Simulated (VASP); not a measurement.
# Ta4Ge3 (Pm-3m) in VASP: single point with PBE

Aim: the single point of Ta4Ge3 with PBE.

Program: VASP 6.6.1. These are calculated values, not measurements. Logs are shortened: lines on timing, memory, paths and dates and some standing lists are left out, and cuts for length are marked.

### Step 1. The cell of the first run

The structure is cubic, space group Pm-3m (No. 221). The conventional cell has a = 5.327 Å, b = 5.327 Å, c = 5.327 Å, α = 90.00°, β = 90.00°, γ = 90.00°. Within 3.5 Å of Ta (site symmetry m-3m) lie 6 Ta at 2.66 Å. Ta (site symmetry 4/mmm) has 2 Ta at 2.66 Å and 4 Ge at 2.66 Å within 3.5 Å. Ge (site symmetry 4/mmm) has 4 Ta at 2.66 Å within 3.5 Å.

The cell was generated, and may not be a known phase.

### Step 2. Single point, PBE

Contents of INCAR:

```
ALGO = Normal
EDIFF = 1E-6
ENCUT = 500
GGA = PE
GGA_COMPAT = F
ISIF = 2
ISMEAR = 0
LASPH = T
LCHARG = T
LELF = T
LREAL = F
LVHAR = T
LWAVE = F
NBANDS = 52
NELM = 120
PREC = Accurate
SIGMA = 0.2
```

Contents of KPOINTS:

```
k-points
0
Gamma
  3 3 3
```

Contents of POSCAR:

```
Ta4Ge3
1.0
    5.3268826443      0.0000000000      0.0000000000
    0.0000000000      5.3268826443      0.0000000000
    0.0000000000      0.0000000000      5.3268826443
Ta Ge
4 3
Direct
    0.0000000000      0.0000000000      0.0000000000
    0.5000000000      0.0000000000      0.0000000000
    0.0000000000      0.5000000000      0.0000000000
    0.0000000000      0.0000000000      0.5000000000
    0.0000000000      0.5000000000      0.5000000000
    0.5000000000      0.0000000000      0.5000000000
    0.5000000000      0.5000000000      0.0000000000
```

Potentials or basis: VASP PAW PBE potentials, release 64 (Ta_pv, Ge_d).

Started as:

```console
> cat potpaw_PBE.64/Ta_pv/POTCAR potpaw_PBE.64/Ge_d/POTCAR > POTCAR
> mpirun -np 1 vasp_std > vasp.out
```

OUTCAR:

```text
EDIFF = 1E-6
   ENCUT = 500
   GGA = PE
   ISIF = 2
   ISMEAR = 0
   LASPH = T
   LREAL = F
   NELM = 120
   PREC = Accurate

 ion  position               nearest neighbor table
   1  0.000  0.000  0.000-   2 2.66   3 2.66   4 2.66   4 2.66   3 2.66   2 2.66
   2  0.500  0.000  0.000-   1 2.66   6 2.66   7 2.66   6 2.66   7 2.66   1 2.66
   3  0.000  0.500  0.000-   1 2.66   5 2.66   7 2.66   5 2.66   1 2.66   7 2.66
   4  0.000  0.000  0.500-   1 2.66   5 2.66   6 2.66   1 2.66   5 2.66   6 2.66
   5  0.000  0.500  0.500-   3 2.66   4 2.66   3 2.66   4 2.66
   6  0.500  0.000  0.500-   2 2.66   4 2.66   2 2.66   4 2.66
   7  0.500  0.500  0.000-   2 2.66   3 2.66   2 2.66   3 2.66

  LATTYP: Found a simple cubic cell.
 ALAT       =     5.3268826443

  Lattice vectors:

 A1 = (   5.3268826443,   0.0000000000,   0.0000000000)
 A2 = (   0.0000000000,   5.3268826443,   0.0000000000)
 A3 = (   0.0000000000,   0.0000000000,   5.3268826443)

Analysis of symmetry for initial positions (statically):
=====================================================================
 Subroutine PRICEL returns:
 Original cell was already a primitive cell.

 Routine SETGRP: Setting up the symmetry group for a
 simple cubic supercell.

 Subroutine GETGRP returns: Found 48 space group operations
 (whereof 48 operations were pure point group operations)
 out of a pool of 48 trial point group operations.

The static configuration has the point symmetry O_h .

Analysis of symmetry for dynamics (positions and initial velocities):
=====================================================================
 Subroutine PRICEL returns:
 Original cell was already a primitive cell.

 Routine SETGRP: Setting up the symmetry group for a
 simple cubic supercell.

 Subroutine GETGRP returns: Found 48 space group operations
 (whereof 48 operations were pure point group operations)
 out of a pool of 48 trial point group operations.

The dynamic configuration has the point symmetry O_h .

 Subroutine INISYM returns: Found 48 space group operations
 (whereof 48 operations are pure point group operations),
 and found     1 'primitive' translations

----------------------------------------------------------------------------------------

                                     Primitive cell

  volume of cell :     151.1539

  direct lattice vectors                    reciprocal lattice vectors
     5.326882644  0.000000000  0.000000000     0.187727057  0.000000000  0.000000000
[... 81 lines left out ...]
   ISIF   =      2    stress and relaxation
   ISYM   =      2    0-nonsym 1-usesym 2-fastsym
   POTIM  = 0.5000    time-step for ionic-motion
   TEBEG  =    0.0;   TEEND  =   0.0 temperature during run
   PSTRESS=    0.0 pullay stress
   NELECT =      86.0000    total number of electrons
   NUPDOWN=      -1.0000    fix difference up-down
   EMIN   =  10.00;   EMAX   =-10.00  energy-range for DOS
   EFERMI =   0.00;   METHOD = LEGACY
   ISMEAR =     0;   SIGMA  =   0.20  broadening in eV -4-tet -1-fermi 0-gaus
   EFERMI_NEDOS =   21; number of points for ismear=-14 and -15
   IALGO  =     38    algorithm
   IMIX   =      4    mixing-type and parameters
     AMIX     =   0.40;   BMIX     =  1.00
     AMIX_MAG =   1.60;   BMIX_MAG =  1.00
  volume/ion in A,a.u.               =      21.59       145.72
  Fermi-wavevector in a.u.,A,eV,Ry     =   1.356546  2.563500 25.037672  1.840217
  Thomas-Fermi vector in A             =   2.483540
   LORBIT       =      0    0 simple, 1 ext, 2 COOP (PROOUT), +10 PAW based schemes
   GGA     = PE    functional components
   LHFCALC =     F    Hartree Fock is set to
   AEXX    =    0.0000 exact exchange contribution
   IVDW    =     0    specifies the selected vdW correction
   LEPSILON=     F    determine dielectric tensor
   LRPA    =     F    only Hartree local field effects (RPA)
 non-spin polarized calculation
 Gauss-broadening in eV      SIGMA  =   0.20
  energy-cutoff  :      500.00
  volume of cell :      151.15
 maximum number of plane-waves:      3887
 NGX is ok and might be reduce to    40

 number of electron      85.9999935 magnetization

 Free energy of the ion-electron system (eV)
  ---------------------------------------------------
  ext. energy  EPLUGINS =         0.00000000
  ---------------------------------------------------
  free energy    TOTEN  =       -56.19569342 eV

  energy without entropy =      -56.05256448  energy(sigma->0) =      -56.12412895

 E-fermi :   4.7415     XC(G=0): -10.9923

 val. band max:        4.4899808842   @ k =   0.3333   0.3333   0.3333
 cond. band min:       4.7751359051   @ k =   0.0000   0.0000   0.0000
 fundamental gap:      0.2851550209
 Fermi energy:         4.7415328206

 k-point     1 :       0.0000    0.0000    0.0000
  band No.  band energies     occupation
      1     -30.1174      2.00000
      2     -30.1174      2.00000
      3     -30.1174      2.00000
      4     -29.8319      2.00000
      5     -29.8319      2.00000
      6     -29.8319      2.00000
[... 209 lines left out ...]
     51       7.3315      0.00000
     52       7.4147      0.00000

------------------------ aborting loop because EDIFF is reached ----------------------------------------

  FORCE on cell =-STRESS in cart. coord.  units (eV):
  Direction    XX          YY          ZZ          XY          YZ          ZX
  --------------------------------------------------------------------------------------
  -------------------------------------------------------------------------------------
  Total        0.1244454      0.1244454      0.1244454     -0.0000000     -0.0000000      0.0000000
  in kB        1.3190762      1.3190762      1.3190762     -0.0000000     -0.0000000      0.0000000
  external PRESSURE =       1.3190762 kB  Pullay stress =       0.0000000 kB

 VOLUME and BASIS-vectors are now :
 -----------------------------------------------------------------------------
  energy-cutoff  :      500.00
  volume of cell :      151.15
      direct lattice vectors                 reciprocal lattice vectors
     5.326882644  0.000000000  0.000000000     0.187727057  0.000000000  0.000000000
     0.000000000  5.326882644  0.000000000     0.000000000  0.187727057  0.000000000
     0.000000000  0.000000000  5.326882644     0.000000000  0.000000000  0.187727057

 POSITION                                       TOTAL-FORCE (eV/Angst)
 -----------------------------------------------------------------------------------
      0.00000      0.00000      0.00000         0.000000      0.000000      0.000000
      2.66344      0.00000      0.00000         0.000000      0.000000      0.000000
      0.00000      2.66344      0.00000         0.000000      0.000000      0.000000
      0.00000      0.00000      2.66344         0.000000      0.000000      0.000000
      0.00000      2.66344      2.66344         0.000000      0.000000      0.000000
      2.66344      0.00000      2.66344         0.000000      0.000000      0.000000
      2.66344      2.66344      0.00000         0.000000      0.000000      0.000000
 -----------------------------------------------------------------------------------
    total drift:                               -0.000000      0.000000     -0.000000

  FREE ENERGIE OF THE ION-ELECTRON SYSTEM (eV)
  ---------------------------------------------------
  free  energy   TOTEN  =       -56.1956934222 eV

  energy  without entropy=      -56.0525644814  energy(sigma->0) =      -56.12412895
```

It took 43 s on 1 thread of Intel Xeon 8481C, shared host; peak memory 0.24 GiB.

What came out:

- Free energy: -56.1957 eV
- Pressure: 0.1 GPa
- Band gap on the k mesh: zero (bands 43 and 44 overlap by 0.35 eV)

Caveat: the k points lie up to 0.39 Å⁻¹ apart; spin-orbit coupling is left out, which moves the levels of the heavy elements.

The gap in the log of VASP goes by the Fermi energy; the results here count the filled bands.